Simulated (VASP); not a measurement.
# MgO (P-6m2) in VASP: settings compared

The runs below take MgO through single point, with HSE06, PBE-based screened hybrid with 25 % exact exchange, B3LYP.

Everything below comes from runs of VASP 6.6.1. Logs are shortened: lines on timing, memory, paths and dates and some standing lists are left out, and cuts for length are marked.

## (1) The cell of the first run

The structure is hexagonal, space group P-6m2 (No. 187). The conventional cell has a = 2.900 Å, b = 2.900 Å, c = 2.645 Å, α = 90.00°, β = 90.00°, γ = 120.00°. Within 2.9 Å of Mg (site symmetry -6m2) lie 6 O at 2.13 Å and 8 Mg at 2.64 to 2.90 Å. O (site symmetry -6m2) has 6 Mg at 2.13 Å and 8 O at 2.64 to 2.90 Å within 2.9 Å.

## (2) Single point, HSE06

POSCAR reads:

```
MgO
1.0
    2.8995693487      0.0000000000      0.0000000000
   -1.4497846744      2.5111007160      0.0000000000
    0.0000000000      0.0000000000      2.6447409609
Mg O
1 1
Direct
    0.0000000000      0.0000000000      0.0000000000
    0.3333333333      0.6666666667      0.5000000000
```

INCAR.step1 reads:

```
SYSTEM = MgO
PREC     = Accurate       ! precision mode
ENCUT    = 520            ! plane-wave cutoff, eV
EDIFF    = 1E-5           ! SCF threshold, eV
ISMEAR   = -1             ! smearing method
SIGMA    = 0.05           ! smearing width, eV
LREAL    = .False.        ! projectors in reciprocal space
LASPH    = .True.         ! aspherical terms in the spheres
NELM     = 100            ! most SCF steps
ALGO     = Normal         ! electronic algorithm
ISIF     = 2              ! what is computed and relaxed
LWAVE    = .True.         ! write WAVECAR
LCHARG   = .False.        ! write CHGCAR
NBANDS   = 11             ! bands
GGA      = PE             ! functional
```

INCAR.step2 reads:

```
SYSTEM = MgO
PREC     = Accurate       ! precision mode
ENCUT    = 520            ! plane-wave cutoff, eV
EDIFF    = 1E-7           ! SCF threshold, eV
ISMEAR   = -1             ! smearing method
SIGMA    = 0.05           ! smearing width, eV
LREAL    = .False.        ! projectors in reciprocal space
LASPH    = .True.         ! aspherical terms in the spheres
NELM     = 100            ! most SCF steps
ALGO     = Normal         ! electronic algorithm
ISIF     = 2              ! what is computed and relaxed
LWAVE    = .False.        ! write WAVECAR
LCHARG   = .False.        ! write CHGCAR
GGA      = PE             ! functional
LHFCALC  = .True.         ! exact exchange
HFSCREEN = 0.2079         ! screening, 1/A
PRECFOCK = Normal       
NBANDS   = 11             ! bands
ISTART   = 1
```

KPOINTS reads:

```
Automatic mesh
0
Gamma
  5 5 5
  0 0 0
```

Potentials or basis: VASP PAW PBE potentials, release 64 (Mg, O).

The run is started by

```
cat potpaw_PBE.64/Mg/POTCAR potpaw_PBE.64/O/POTCAR > POTCAR
cp INCAR.step1 INCAR
mpirun -np 1 vasp_std > vasp.out
cp INCAR.step2 INCAR
mpirun -np 1 vasp_std > vasp.out
```

OUTCAR:

```text
SYSTEM = MgO
   PREC = Accurate
   ENCUT = 520
   EDIFF = 1E-7
   ISMEAR = -1
   LREAL = .False.
   LASPH = .True.
   NELM = 100
   ISIF = 2
   GGA = PE
   LHFCALC = .True.
   HFSCREEN = 0.2079
   PRECFOCK = Normal
   ISTART = 1

 ion  position               nearest neighbor table
   1  0.000  0.000  0.000-   2 2.13   2 2.13   2 2.13   2 2.13   2 2.13   2 2.13
   2  0.333  0.667  0.500-   1 2.13   1 2.13   1 2.13   1 2.13   1 2.13   1 2.13

  LATTYP: Found a hexagonal cell.
 ALAT       =     2.8995693487
 C/A-ratio  =     0.9121150912

  Lattice vectors:

 A1 = (   2.8995693487,   0.0000000000,   0.0000000000)
 A2 = (  -1.4497846744,   2.5111007160,   0.0000000000)
 A3 = (   0.0000000000,   0.0000000000,   2.6447409609)

Analysis of symmetry for initial positions (statically):
=====================================================================
 Subroutine PRICEL returns:
 Original cell was already a primitive cell.

 Routine SETGRP: Setting up the symmetry group for a
 hexagonal supercell.

 Subroutine GETGRP returns: Found 12 space group operations
 (whereof 12 operations were pure point group operations)
 out of a pool of 24 trial point group operations.

The static configuration has the point symmetry D_3h.

Analysis of symmetry for dynamics (positions and initial velocities):
=====================================================================
 Subroutine PRICEL returns:
 Original cell was already a primitive cell.

 Routine SETGRP: Setting up the symmetry group for a
 hexagonal supercell.

 Subroutine GETGRP returns: Found 12 space group operations
 (whereof 12 operations were pure point group operations)
 out of a pool of 24 trial point group operations.

The dynamic configuration has the point symmetry D_3h.

 Subroutine INISYM returns: Found 12 space group operations
 (whereof 12 operations are pure point group operations),
 and found     1 'primitive' translations

----------------------------------------------------------------------------------------

                                     Primitive cell

  volume of cell :      19.2567

  direct lattice vectors                    reciprocal lattice vectors
     2.899569349  0.000000000  0.000000000     0.344878801  0.199115869  0.000000000
    -1.449784674  2.511100716  0.000000000     0.000000000  0.398231737  0.000000000
     0.000000000  0.000000000  2.644740961     0.000000000  0.000000000  0.378108864

  length of vectors
     2.899569349  2.899569349  2.644740961     0.398231737  0.398231737  0.378108864

  position of ions in fractional coordinates (direct lattice)
     0.000000000  0.000000000  0.000000000
     0.333333333  0.666666667  0.500000000

  ion indices of the primitive-cell ions
   primitive index   ion index
                 1           1
                 2           2

----------------------------------------------------------------------------------------

 KPOINTS: Automatic mesh

Automatic generation of k-mesh.
 Grid dimensions read from file:
 generate k-points for:    5    5    5

 Generating k-lattice:

  Cartesian coordinates                     Fractional coordinates (reciprocal lattice)
     0.068975760  0.039823174  0.000000000     0.200000000 -0.000000000  0.000000000
     0.000000000  0.079646347  0.000000000     0.000000000  0.200000000  0.000000000
     0.000000000  0.000000000  0.075621773     0.000000000  0.000000000  0.200000000

  Length of vectors
     0.079646347  0.079646347  0.075621773

  Shift w.r.t. Gamma in fractional coordinates (k-lattice)
     0.000000000  0.000000000  0.000000000

 Subroutine IBZKPT returns following result:
 ===========================================

 Found     15 irreducible k-points:

 Following reciprocal coordinates:
            Coordinates               Weight
  0.000000  0.000000  0.000000      1.000000
  0.200000  0.000000  0.000000      6.000000
  0.400000  0.000000  0.000000      6.000000
  0.200000  0.200000  0.000000      6.000000
  0.400000  0.200000  0.000000      6.000000
  0.000000  0.000000  0.200000      2.000000
  0.200000  0.000000  0.200000     12.000000
  0.400000  0.000000  0.200000     12.000000
  0.200000  0.200000  0.200000     12.000000
  0.400000  0.200000  0.200000     12.000000
  0.000000  0.000000  0.400000      2.000000
  0.200000  0.000000  0.400000     12.000000
  0.400000  0.000000  0.400000     12.000000
  0.200000  0.200000  0.400000     12.000000
  0.400000  0.200000  0.400000     12.000000
   k-points           NKPTS =     15   k-points in BZ     NKDIM =    125   number of bands    NBANDS=     11
   number of dos      NEDOS =    301   number of ions     NIONS =      2
   total plane-waves  NPLWV =  11520
   dimension x,y,z NGX =    24 NGY =   24 NGZ =   20
   dimension x,y,z NGXF=    48 NGYF=   48 NGZF=   40
   ions per type =               1   1
   NGX,Y,Z   is equivalent  to a cutoff of  13.76, 13.76, 12.57 a.u.
   NGXF,Y,Z  is equivalent  to a cutoff of  27.52, 27.52, 25.14 a.u.
 SYSTEM =  MgO
   PREC   = accura    normal or accurate (medium, high low for compatibility)
   ISTART =      1    job   : 0-new  1-cont  2-samecut
   ICHARG =      0    charge: 1-file 2-atom 10-const
   ISPIN  =      1    spin polarized calculation?
   LNONCOLLINEAR =      F non collinear calculations
   LSORBIT =      F    spin-orbit coupling
   LASPH  =      T    aspherical Exc in radial PAW
   ENCUT  =  520.0 eV  38.22 Ry    6.18 a.u.   5.39  5.39  4.92*2*pi/ulx,y,z
   NELM   =    100;   NELMIN=  2; NELMDL=  0     # of ELM steps
   EDIFF  = 0.1E-06   stopping-criterion for ELM
   LREAL  =      F    real-space projection
   EDIFFG = 0.1E-05   stopping-criterion for IOM
   NSW    =      0    number of steps for IOM
   IBRION =     -1    ionic relax: 0-MD 1-quasi-New 2-CG
   NFREE  =      0    steps in history (QN), initial steepest desc. (CG)
   ISIF   =      2    stress and relaxation
   ISYM   =      3    0-nonsym 1-usesym 2-fastsym
   POTIM  = 0.5000    time-step for ionic-motion
   TEBEG  =    0.0;   TEEND  =   0.0 temperature during run
   PSTRESS=    0.0 pullay stress
   NELECT =       8.0000    total number of electrons
   NUPDOWN=      -1.0000    fix difference up-down
   EMIN   =  10.00;   EMAX   =-10.00  energy-range for DOS
   EFERMI =   0.00;   METHOD = LEGACY
   ISMEAR =    -1;   SIGMA  =   0.05  broadening in eV -4-tet -1-fermi 0-gaus
   EFERMI_NEDOS =   21; number of points for ismear=-14 and -15
   IALGO  =     38    algorithm
   IMIX   =      1    mixing-type and parameters
     AMIX     =   0.40;   BMIX     =  1.00
     AMIX_MAG =   1.60;   BMIX_MAG =  1.00
  volume/ion in A,a.u.               =       9.63        64.98
  Fermi-wavevector in a.u.,A,eV,Ry     =   1.221550  2.308395 20.302400  1.492184
  Thomas-Fermi vector in A             =   2.356728
   LORBIT       =      0    0 simple, 1 ext, 2 COOP (PROOUT), +10 PAW based schemes
   GGA     = PE    functional components
   LHFCALC =     T    Hartree Fock is set to
   PRECFOCK=normal    Normal, Fast or Accurate (Low or Medium for compatibility)
   ENCUT4O =  -1.0   cutoff for four orbital integrals eV
   NKREDX  =     1    reduce k-point grid by
   NKREDY  =     1    reduce k-point grid by
   NKREDZ  =     1    reduce k-point grid by
   AEXX    =    0.2500 exact exchange contribution
   HFSCREEN=    0.2079 screening length (either q_TF or 0.3 A-1)
   HFSCREENC=   0.2079 screening length for correlation (either q_TF or 0.3 A-1)
   ENCUTFOCK=  -1.0 apply spherical cutoff to Coloumb kernel
   IVDW    =     0    specifies the selected vdW correction
   LEPSILON=     F    determine dielectric tensor
   LRPA    =     F    only Hartree local field effects (RPA)
 non-spin polarized calculation
  energy-cutoff  :      520.00
  volume of cell :       19.26
 maximum number of plane-waves:       532
 NGX is ok and might be reduce to    24

 number of electron       7.9999994 magnetization

 Free energy of the ion-electron system (eV)
  ---------------------------------------------------
  ext. energy  EPLUGINS =         0.00000000
  ---------------------------------------------------
  free energy    TOTEN  =       -13.47447568 eV

  energy without entropy =      -13.47447568  energy(sigma->0) =      -13.47447568

 E-fermi :   3.5530     XC(G=0):  -8.9644

 val. band max:        2.3983537065   @ k =   0.4000   0.2000   0.0000
 cond. band min:       7.3103712904   @ k =   0.0000   0.0000   0.0000
 fundamental gap:      4.9120175838
 Fermi energy:         3.5530030673

 k-point     1 :       0.0000    0.0000    0.0000
  band No.  band energies     occupation
      1     -16.8067      2.00000
      2       1.7569      2.00000
      3       1.7569      2.00000
      4       1.9772      2.00000
      5       7.3104      0.00000
      6      16.2526      0.00000
      7      20.2595      0.00000
      8      20.2595      0.00000
      9      24.6974      0.00000
     10      26.2539      0.00000
     11      27.9012      0.00000

 k-point     2 :       0.2000    0.0000    0.0000
  band No.  band energies     occupation
      1     -16.4397      2.00000
      2      -0.2854      2.00000
      3       1.4594      2.00000
      4       2.1055      2.00000
      5       9.1601      0.00000
      6      15.9684      0.00000
      7      18.4310      0.00000
      8      21.3498      0.00000
      9      25.4189      0.00000
     10      26.1502      0.00000
     11      28.5815      0.00000

 k-point     3 :       0.4000    0.0000    0.0000
  band No.  band energies     occupation
      1     -15.7638      2.00000
      2      -2.6162      2.00000
      3       1.0196      2.00000
      4       2.3259      2.00000
      5      10.7963      0.00000
      6      15.2578      0.00000
      7      18.0953      0.00000
      8      22.8704      0.00000
      9      23.9721      0.00000
     10      26.4806      0.00000
     11      30.4016      0.00000
[... 141 lines left out ...]
 k-point    14 :       0.2000    0.2000    0.4000
  band No.  band energies     occupation
      1     -15.0677      2.00000
      2      -1.8236      2.00000
      3      -0.5105      2.00000
      4       1.1148      2.00000
      5      11.1736      0.00000
      6      16.6948      0.00000
      7      17.7518      0.00000
      8      19.4573      0.00000
      9      21.5379      0.00000
     10      26.3653      0.00000
     11      28.9978      0.00000

 k-point    15 :       0.4000    0.2000    0.4000
  band No.  band energies     occupation
      1     -14.8029      2.00000
      2      -1.2791      2.00000
      3      -1.1394      2.00000
      4       0.4394      2.00000
      5      10.6532      0.00000
      6      16.0020      0.00000
      7      17.9472      0.00000
      8      19.7534      0.00000
      9      21.5089      0.00000
     10      26.7567      0.00000
     11      29.0588      0.00000

------------------------ aborting loop because EDIFF is reached ----------------------------------------

  FORCE on cell =-STRESS in cart. coord.  units (eV):
  Direction    XX          YY          ZZ          XY          YZ          ZX
  --------------------------------------------------------------------------------------
  -------------------------------------------------------------------------------------
  Total       -0.0349541     -0.0349541     -0.0406755      0.0000000     -0.0000000      0.0000000
  in kB       -2.9082252     -2.9082252     -3.3842491      0.0000000     -0.0000000      0.0000000
  external PRESSURE =      -3.0668998 kB  Pullay stress =       0.0000000 kB

 VOLUME and BASIS-vectors are now :
 -----------------------------------------------------------------------------
  energy-cutoff  :      520.00
  volume of cell :       19.26
      direct lattice vectors                 reciprocal lattice vectors
     2.899569349  0.000000000  0.000000000     0.344878801  0.199115869  0.000000000
    -1.449784674  2.511100716  0.000000000     0.000000000  0.398231737  0.000000000
     0.000000000  0.000000000  2.644740961     0.000000000  0.000000000  0.378108864

 POSITION                                       TOTAL-FORCE (eV/Angst)
 -----------------------------------------------------------------------------------
      0.00000      0.00000      0.00000        -0.000000      0.000000      0.000000
     -0.00000      1.67407      1.32237         0.000000     -0.000000      0.000000
 -----------------------------------------------------------------------------------
    total drift:                               -0.000000      0.000000     -0.000000

  FREE ENERGIE OF THE ION-ELECTRON SYSTEM (eV)
  ---------------------------------------------------
  free  energy   TOTEN  =       -13.4744756834 eV

  energy  without entropy=      -13.4744756833  energy(sigma->0) =      -13.47447568
```

Run time: 3.3 min. Hardware: 1 thread of AMD EPYC 7R13 (Zen 3), shared host; peak memory 0.21 GiB.

Results:

* Free energy: -13.4745 eV
* Pressure: -0.3 GPa
* Band gap on the k mesh: 4.91 eV (least direct gap 5.33 eV)

Caveat: the k points lie up to 0.50 Å⁻¹ apart; the PAW data sets were made with another functional, which shifts forces and pressure a little. A k mesh can miss the band edges.

(Continued in part 2 of 2.)
